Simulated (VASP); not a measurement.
# KC in VASP: notebook

The runs below take KC through single point, with PBE.

Everything below comes from runs of VASP 6.6.1. Logs are shortened: lines on timing, memory, paths and dates and some standing lists are left out, and cuts for length are marked.

**1. The cell of the first run**

The structure is cubic, space group Pm-3m (No. 221). Conventional cell: a = 3.440 Å, b = 3.440 Å, c = 3.440 Å, α = 90.00°, β = 90.00°, γ = 90.00°. K (site symmetry m-3m) has 8 C at 2.98 Å and 6 K at 3.44 Å within 3.9 Å. Within 3.9 Å of C (site symmetry m-3m) lie 8 K at 2.98 Å and 6 C at 3.44 Å.

**2. Single point, PBE**

The input, INCAR:

```
  PREC = Accurate
  ENCUT = 600
  EDIFF = 1E-6
  ISMEAR = 0
  SIGMA = 0.2
  LREAL = F
  LASPH = T
  NELM = 120
  ALGO = Normal
  ISIF = 2
  LWAVE = F
  LCHARG = F
  GGA = PE
  NBANDS = 14
  GGA_COMPAT = F
```

The input, KPOINTS:

```
regular mesh
0
Gamma
  5 5 5
```

The input, POSCAR:

```
KC
1.0
    3.4400063375      0.0000000000      0.0000000000
    0.0000000000      3.4400063375      0.0000000000
    0.0000000000      0.0000000000      3.4400063375
K C
1 1
Direct
    0.5000000000      0.5000000000      0.5000000000
    0.0000000000      0.0000000000      0.0000000000
```

Potentials or basis: VASP PAW PBE potentials, release 64 (K_sv, C).

The run is started by

```console
cat potpaw_PBE.64/K_sv/POTCAR potpaw_PBE.64/C/POTCAR > POTCAR
mpirun -np 1 vasp_std > vasp.out
```

OUTCAR:

```text
PREC = Accurate
   ENCUT = 600
   EDIFF = 1E-6
   ISMEAR = 0
   LREAL = F
   LASPH = T
   NELM = 120
   ISIF = 2
   GGA = PE

 ion  position               nearest neighbor table
   1  0.500  0.500  0.500-
   2  0.000  0.000  0.000-

  LATTYP: Found a simple cubic cell.
 ALAT       =     3.4400063375

  Lattice vectors:

 A1 = (   3.4400063375,   0.0000000000,   0.0000000000)
 A2 = (   0.0000000000,   3.4400063375,   0.0000000000)
 A3 = (   0.0000000000,   0.0000000000,   3.4400063375)

Analysis of symmetry for initial positions (statically):
=====================================================================
 Subroutine PRICEL returns:
 Original cell was already a primitive cell.

 Routine SETGRP: Setting up the symmetry group for a
 simple cubic supercell.

 Subroutine GETGRP returns: Found 48 space group operations
 (whereof 48 operations were pure point group operations)
 out of a pool of 48 trial point group operations.

The static configuration has the point symmetry O_h .

Analysis of symmetry for dynamics (positions and initial velocities):
=====================================================================
 Subroutine PRICEL returns:
 Original cell was already a primitive cell.

 Routine SETGRP: Setting up the symmetry group for a
 simple cubic supercell.

 Subroutine GETGRP returns: Found 48 space group operations
 (whereof 48 operations were pure point group operations)
 out of a pool of 48 trial point group operations.

The dynamic configuration has the point symmetry O_h .

 Subroutine INISYM returns: Found 48 space group operations
 (whereof 48 operations are pure point group operations),
 and found     1 'primitive' translations

----------------------------------------------------------------------------------------

                                     Primitive cell

  volume of cell :      40.7078

  direct lattice vectors                    reciprocal lattice vectors
     3.440006337  0.000000000  0.000000000     0.290697139  0.000000000  0.000000000
     0.000000000  3.440006337  0.000000000     0.000000000  0.290697139  0.000000000
     0.000000000  0.000000000  3.440006337     0.000000000  0.000000000  0.290697139

  length of vectors
     3.440006337  3.440006337  3.440006337     0.290697139  0.290697139  0.290697139

  position of ions in fractional coordinates (direct lattice)
     0.500000000  0.500000000  0.500000000
     0.000000000  0.000000000  0.000000000
[... 71 lines left out ...]
   TEBEG  =    0.0;   TEEND  =   0.0 temperature during run
   PSTRESS=    0.0 pullay stress
   NELECT =      13.0000    total number of electrons
   NUPDOWN=      -1.0000    fix difference up-down
   EMIN   =  10.00;   EMAX   =-10.00  energy-range for DOS
   EFERMI =   0.00;   METHOD = LEGACY
   ISMEAR =     0;   SIGMA  =   0.20  broadening in eV -4-tet -1-fermi 0-gaus
   EFERMI_NEDOS =   21; number of points for ismear=-14 and -15
   IALGO  =     38    algorithm
   IMIX   =      4    mixing-type and parameters
     AMIX     =   0.40;   BMIX     =  1.00
     AMIX_MAG =   1.60;   BMIX_MAG =  1.00
  volume/ion in A,a.u.               =      20.35       137.35
  Fermi-wavevector in a.u.,A,eV,Ry     =   1.119000  2.114603 17.036681  1.252161
  Thomas-Fermi vector in A             =   2.255635
   LORBIT       =      0    0 simple, 1 ext, 2 COOP (PROOUT), +10 PAW based schemes
   GGA     = PE    functional components
   LHFCALC =     F    Hartree Fock is set to
   AEXX    =    0.0000 exact exchange contribution
   IVDW    =     0    specifies the selected vdW correction
   LEPSILON=     F    determine dielectric tensor
   LRPA    =     F    only Hartree local field effects (RPA)
 non-spin polarized calculation
 Gauss-broadening in eV      SIGMA  =   0.20
  energy-cutoff  :      600.00
  volume of cell :       40.71
 maximum number of plane-waves:      1374
 NGX is ok and might be reduce to    28
   NGX = 13   NGY = 13   NGZ = 13

 number of electron      13.0000000 magnetization

 Free energy of the ion-electron system (eV)
  ---------------------------------------------------
  ext. energy  EPLUGINS =         0.00000000
  ---------------------------------------------------
  free energy    TOTEN  =        -5.16153802 eV

  energy without entropy =       -5.11117925  energy(sigma->0) =       -5.13635864

 E-fermi :   0.7566     XC(G=0):  -8.9434

 val. band max:        0.6912331354   @ k =   0.2000   0.2000   0.2000
 cond. band min:       0.7730188986   @ k =   0.4000   0.2000   0.2000
 fundamental gap:      0.0817857632
 Fermi energy:         0.7565509446

 k-point     1 :       0.0000    0.0000    0.0000
  band No.  band energies     occupation
      1     -28.5657      2.00000
      2     -11.8084      2.00000
      3     -11.8084      2.00000
      4     -11.8084      2.00000
      5      -8.3857      2.00000
      6       1.7711      0.00000
      7       1.7711      0.00000
      8       1.7711      0.00000
      9       5.8938      0.00000
     10       5.8938      0.00000
     11       6.7276      0.00000
     12      11.2324      0.00000
     13      11.2324      0.00000
     14      11.2324      0.00000
[... 139 lines left out ...]
      1     -28.3903      2.00000
      2     -12.2255      2.00000
      3     -12.1961      2.00000
      4     -12.1961      2.00000
      5      -7.0370      2.00000
      6      -0.2465      2.00000
      7      -0.2465      2.00000
      8      -0.0028      2.00000
      9       9.1390      0.00000
     10       9.7193      0.00000
     11       9.7193      0.00000
     12      10.5801      0.00000
     13      10.5801      0.00000
     14      10.8854      0.00000

------------------------ aborting loop because EDIFF is reached ----------------------------------------

  FORCE on cell =-STRESS in cart. coord.  units (eV):
  Direction    XX          YY          ZZ          XY          YZ          ZX
  --------------------------------------------------------------------------------------
  -------------------------------------------------------------------------------------
  Total        0.2094781      0.2094781      0.2094781      0.0000000      0.0000000      0.0000000
  in kB        8.2446348      8.2446348      8.2446348      0.0000000      0.0000000      0.0000000
  external PRESSURE =       8.2446348 kB  Pullay stress =       0.0000000 kB

 VOLUME and BASIS-vectors are now :
 -----------------------------------------------------------------------------
  energy-cutoff  :      600.00
  volume of cell :       40.71
      direct lattice vectors                 reciprocal lattice vectors
     3.440006337  0.000000000  0.000000000     0.290697139  0.000000000  0.000000000
     0.000000000  3.440006337  0.000000000     0.000000000  0.290697139  0.000000000
     0.000000000  0.000000000  3.440006337     0.000000000  0.000000000  0.290697139

 POSITION                                       TOTAL-FORCE (eV/Angst)
 -----------------------------------------------------------------------------------
      1.72000      1.72000      1.72000         0.000000      0.000000      0.000000
      0.00000      0.00000      0.00000         0.000000      0.000000      0.000000
 -----------------------------------------------------------------------------------
    total drift:                                0.000000      0.000000      0.000000

  FREE ENERGIE OF THE ION-ELECTRON SYSTEM (eV)
  ---------------------------------------------------
  free  energy   TOTEN  =        -5.1615380244 eV

  energy  without entropy=       -5.1111792484  energy(sigma->0) =       -5.13635864
```

stdout:

```text
POSCAR found type information on POSCAR K C
 POSCAR found :  2 types and       2 ions
 scaLAPACK will be used
 LDA part: xc-table for (Slater+PW92), standard interpolation
 POSCAR, INCAR and KPOINTS ok, starting setup
 FFT: planning ... GRIDC
 FFT: planning ... GRID_SOFT
 FFT: planning ... GRID
 WAVECAR not read
 entering main loop
```

Wall time 4.6 s (1 thread of Intel Xeon Platinum 8559C (Emerald Rapids), shared host); peak memory 0.15 GiB.

What came out:

* Free energy: -5.1615 eV
* Pressure: 0.8 GPa

Levels at points of the mesh, in eV from the Fermi level:
```
           k point  band 4  band 5  band 6  band 7  band 8  band 9
(0.00, 0.00, 0.00)  -12.56   -9.14    1.01    1.01    1.01    5.14
```

Caveat: the k points lie up to 0.37 Å⁻¹ apart.

**3. Single point, PBE**

This run uses another cell than the first one, of 20.84 Å³/atom, 1.024 times its volume.

The input, INCAR:

```
SYSTEM = KC
PREC = Accurate
ENCUT = 600
EDIFF = 1E-6
ISMEAR = 0
SIGMA = 0.2
LREAL = .FALSE.
LASPH = .TRUE.
NELM = 120
ALGO = Normal
ISIF = 2
LWAVE = .FALSE.
LCHARG = .TRUE.
GGA = PE
LELF = .TRUE.
LVHAR = .TRUE.
NBANDS = 14
GGA_COMPAT = .FALSE.
```

The input, KPOINTS:

```
Automatic mesh
0
G
  5 5 5
  0 0 0
```

The input, POSCAR:

```
KC
1.0
    2.4537093619      1.4166497620      1.9985230008
   -2.4537093619      1.4166497620      1.9985230008
    0.0000000000     -2.8332995198      1.9985230039
K C
1 1
Direct
    0.3354292014      0.3354292014      0.3354292014
    0.8354752686      0.8354752686      0.8354752686
```

Potentials or basis: VASP PAW PBE potentials, release 64 (K_sv, C).

The run is started by

```console
cat potpaw_PBE.64/K_sv/POTCAR potpaw_PBE.64/C/POTCAR > POTCAR
mpirun -np 1 vasp_std > vasp.out
```

Wall time 10 s (1 thread of Intel Xeon Platinum 8559C (Emerald Rapids), shared host); peak memory 0.15 GiB.

Results (log left out):

- Free energy: -5.1647 eV
- Pressure: 0.2 GPa

Stress tensor (GPa, compression positive):
```
0.14 0.00 0.00
0.00 0.14 0.00
0.00 0.00 0.27
```

Levels at points of the mesh, in eV from the Fermi level:
```
           k point  band 4  band 5  band 6  band 7  band 8  band 9
(0.00, 0.00, 0.00)  -12.61   -9.10    0.98    0.98    0.98    5.14
```

Caveat: the k points lie up to 0.36 Å⁻¹ apart.
